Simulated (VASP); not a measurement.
Cs3TeP3, 7 atoms in the cell. It takes space group R-3m (No. 166, trigonal). Conventional cell: a = 6.391 Å, b = 6.391 Å, c = 19.676 Å, α = 90.00°, β = 90.00°, γ = 120.00°. Cs (site symmetry -3m) has 6 P at 3.20 Å and 2 Cs at 3.63 Å within 4.2 Å. Within 4.9 Å of Cs (site symmetry 3m) lie 9 P at 3.46 to 4.83 Å and 7 Cs at 3.63 to 4.71 Å and 3 Te at 3.71 Å. Te (site symmetry -3m) has 12 Cs at 3.71 to 4.94 Å and 6 P at 3.76 Å within 5.0 Å. P (site symmetry 2/m) has 4 P at 3.20 Å and 4 Cs at 3.20 to 3.46 Å and 2 Te at 3.76 Å within 4.2 Å. The cell was generated, and may not be a known phase.

- Program: VASP 6.6.1
- Task: single point
- Functional: PBE
- Potentials or basis: VASP PAW PBE potentials, release 64 (Cs_sv, Te, P)
- Cutoff: 500 eV
- k mesh: 3 × 3 × 3
- Occupations: gaussian, width 0.2 eV
- Spin: no spin polarisation
- Dipole correction: no
- Further INCAR settings: ALGO = Normal; EDIFF = 1e-06; NBANDS = 33

Potentials or basis: VASP PAW PBE potentials, release 64 (Cs_sv, Te, P).

Command:

```sh
$ cat potpaw_PBE.64/Cs_sv/POTCAR potpaw_PBE.64/Te/POTCAR potpaw_PBE.64/P/POTCAR > POTCAR
$ mpirun -np 1 vasp_std > vasp.out
```

Hardware: 1 thread of Intel Xeon 8481C, on a shared host.

Problem. How long does it take, and how much memory?

Solution. Run time: 70 s on 1 thread of Intel Xeon 8481C, on a shared host, peak memory 0.43 GiB. Counts: scf iterations 14, k points 6.
